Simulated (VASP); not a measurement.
Wanted: the native input for a VASP 6.6.1 run.

```
Task                               : single point
Functional                         : HSE06
Potentials or basis                : VASP PAW PBE potentials, release 64 (Ga_d, P, N)
Cutoff                             : 520 eV
k mesh                             : 1 × 1 × 1
Occupations                        : fermi-dirac, width 0.05 eV
Spin                               : no spin polarisation
Dipole correction                  : no
Grid for exact exchange (PRECFOCK) : Fast
Further INCAR settings             : LREAL = Auto; ALGO = Normal; EDIFF = 1e-07; NBANDS = 326
Share of exact exchange            : 0.25
Screening parameter                : 0.2079 1/Å
```

Crystal: Ga8P7N.

```xyz
64
Lattice="10.6397 0.0000 0.0000 0.0000 10.6397 0.0000 0.0000 0.0000 10.6397" Properties=species:S:1:pos:R:3 pbc="T T T"
Ga    0.0842   10.6231    0.0170
Ga    0.0274    0.0074    5.3493
Ga    0.0348    5.2886   10.6396
Ga    0.0876    5.3255    5.3431
Ga    5.1431    0.1517   10.4727
Ga    5.0211   10.6133    5.3709
Ga    5.1340    5.5053   10.4441
Ga    5.3061    5.2845    5.3490
Ga    2.8493    2.4581   10.4403
Ga    2.8295    2.4939    5.1801
Ga    2.8297    7.8375   10.4769
Ga    2.8435    8.1959    5.5387
Ga    7.8998    2.6923    0.0354
Ga    7.9320    2.6412    5.3477
Ga    7.9319    8.0051   10.6237
Ga    7.9189    7.9946    5.3374
Ga    2.8288    0.1399    2.8229
Ga    2.9597   10.6342    7.9771
Ga    2.6773    5.2970    2.6396
Ga    2.8287    5.4795    8.1226
Ga    7.9178   10.6349    2.6611
Ga    7.9236   10.6233    7.9668
Ga    7.9161    5.2924    2.6352
Ga    7.9178    5.3182    7.9779
Ga    0.0351    2.6567    2.6316
Ga    0.0839    2.6734    7.9656
Ga    0.0875    8.0002    2.6684
Ga    0.0278    8.0063    7.9904
Ga    5.1339    2.4614    2.8482
Ga    5.1435    2.4899    8.1342
Ga    5.3064    8.0064    2.6275
Ga    5.0209    8.0275    7.9564
P     1.4607    1.3329    1.3297
P     1.4782    1.2858    6.6565
P     1.3986    6.6527    1.2722
P     1.4437    6.7146    6.7028
P     6.5210    1.3161    1.3350
P     6.5029    1.2874    6.6606
P     6.5763    6.6426    1.2665
P     6.5314    6.6985    6.6965
P     4.0069    3.9269    1.2686
P     3.9683    3.9337    6.7041
P     3.9683    9.3612    1.2773
P     9.3049    3.9847    1.3279
P     9.3165    3.9936    6.6545
P     9.3167    9.3115    1.3364
P     9.2992    9.3091    6.6523
P     3.9792    6.7015    4.0443
P     9.3051    1.3256    3.9880
P     9.3108    1.3384    9.3209
P     9.3099    6.6466    3.9898
P     9.3053    6.6449    9.3083
P     1.3986    3.9295    3.9955
P     1.4602    3.9870    9.3150
P     1.4437    9.3596    4.0576
P     1.4783    9.3138    9.2688
P     6.5761    3.9235    3.9855
P     6.5212    3.9919    9.2987
P     6.5315    9.3539    4.0416
P     6.5022    9.3176    9.2701
N     3.9865    9.3764    6.7195
N     3.9788    1.2591    4.0604
N     3.9989    1.2642    9.2464
N     3.9784    6.7168    9.2419
```

These files were run (other wordings do the same):

POSCAR

```
Ga8P7N
1.0
   10.6396710000      0.0000000000      0.0000000000
    0.0000000000     10.6396710000      0.0000000000
    0.0000000000      0.0000000000     10.6396710000
Ga P N
32 28 4
Direct
    0.0079140000      0.9984390000      0.0015940000
    0.0025770000      0.0006940000      0.5027710000
    0.0032730000      0.4970680000      0.9999940000
    0.0082330000      0.5005360000      0.5021870000
    0.4833890000      0.0142620000      0.9843050000
    0.4719240000      0.9975200000      0.5048000000
    0.4825370000      0.5174310000      0.9816190000
    0.4987080000      0.4966830000      0.5027450000
    0.2678000000      0.2310350000      0.9812570000
    0.2659380000      0.2343920000      0.4868620000
    0.2659530000      0.7366300000      0.9846970000
    0.2672520000      0.7703140000      0.5205670000
    0.7424890000      0.2530460000      0.0033310000
    0.7455130000      0.2482380000      0.5026190000
    0.7455060000      0.7523850000      0.9985030000
    0.7442760000      0.7513980000      0.5016540000
    0.2658740000      0.0131480000      0.2653160000
    0.2781780000      0.9994880000      0.7497530000
    0.2516370000      0.4978500000      0.2480940000
    0.2658610000      0.5150100000      0.7634240000
    0.7441760000      0.9995500000      0.2501120000
    0.7447210000      0.9984610000      0.7487800000
    0.7440160000      0.4974200000      0.2476790000
    0.7441760000      0.4998490000      0.7498260000
    0.0032990000      0.2496990000      0.2473340000
    0.0078830000      0.2512690000      0.7486730000
    0.0082230000      0.7519250000      0.2507970000
    0.0026110000      0.7524910000      0.7510040000
    0.4825250000      0.2313380000      0.2676920000
    0.4834270000      0.2340210000      0.7645180000
    0.4987340000      0.7525000000      0.2469540000
    0.4719070000      0.7544910000      0.7478010000
    0.1372870000      0.1252800000      0.1249780000
    0.1389330000      0.1208500000      0.6256270000
    0.1314520000      0.6252710000      0.1195750000
    0.1356860000      0.6310880000      0.6299850000
    0.6128940000      0.1237000000      0.1254710000
    0.6111980000      0.1209990000      0.6260170000
    0.6180970000      0.6243270000      0.1190320000
    0.6138680000      0.6295820000      0.6293900000
    0.3765980000      0.3690850000      0.1192320000
    0.3729750000      0.3697190000      0.6301010000
    0.3729750000      0.8798380000      0.1200500000
    0.8745500000      0.3745100000      0.1248030000
    0.8756380000      0.3753540000      0.6254450000
    0.8756570000      0.8751660000      0.1256050000
    0.8740110000      0.8749430000      0.6252340000
    0.3739920000      0.6298570000      0.3801120000
    0.8745630000      0.1245930000      0.3748230000
    0.8751060000      0.1257960000      0.8760510000
    0.8750140000      0.6246970000      0.3749910000
    0.8745850000      0.6245370000      0.8748630000
    0.1314510000      0.3693280000      0.3755310000
    0.1372400000      0.3747250000      0.8755010000
    0.1356910000      0.8796880000      0.3813650000
    0.1389390000      0.8753830000      0.8711540000
    0.6180710000      0.3687600000      0.3745890000
    0.6129170000      0.3751860000      0.8739640000
    0.6138800000      0.8791540000      0.3798660000
    0.6111240000      0.8757420000      0.8712750000
    0.3746810000      0.8812650000      0.6315530000
    0.3739560000      0.1183430000      0.3816280000
    0.3758510000      0.1188150000      0.8690460000
    0.3739180000      0.6312990000      0.8686310000
```

INCAR.step1

```
PREC = Accurate
ENCUT = 520
EDIFF = 1E-5
ISMEAR = -1
SIGMA = 0.05
LREAL = Auto
LASPH = True
NELM = 80
ALGO = Normal
ISIF = 2
LWAVE = True
LCHARG = False
NBANDS = 326
GGA = PE
LUSENCCL = False
```

INCAR.step2

```
PREC = Accurate
ENCUT = 520
EDIFF = 1E-7
ISMEAR = -1
SIGMA = 0.05
LREAL = Auto
LASPH = True
NELM = 80
ALGO = Normal
ISIF = 2
LWAVE = False
LCHARG = False
GGA = PE
LHFCALC = True
HFSCREEN = 0.2079
PRECFOCK = Fast
NBANDS = 326
ISTART = 1
LUSENCCL = False
```

KPOINTS

```
Automatic mesh
0
Gamma
  1 1 1
```

Potentials or basis: VASP PAW PBE potentials, release 64 (Ga_d, P, N).

The run is started by

```bash
$ cat potpaw_PBE.64/Ga_d/POTCAR potpaw_PBE.64/P/POTCAR potpaw_PBE.64/N/POTCAR > POTCAR
$ cp INCAR.step1 INCAR
$ mpirun -np 1 vasp_gam > vasp.out
$ cp INCAR.step2 INCAR
$ mpirun -np 1 vasp_gam > vasp.out
```

Results of the run:

```json
{
  "Pressure": "1.5 GPa",
  "Largest force": "0.069 eV/Å",
  "Band gap on the k mesh": "1.40 eV"
}
```

Caveat: the k points lie up to 0.59 Å⁻¹ apart; the PAW data sets were made with another functional, which shifts forces and pressure a little.

Wall time 10 min on 1 × NVIDIA H100 80GB with 1 thread of Intel Xeon 8481C (shared host), peak memory 1.7 GiB.
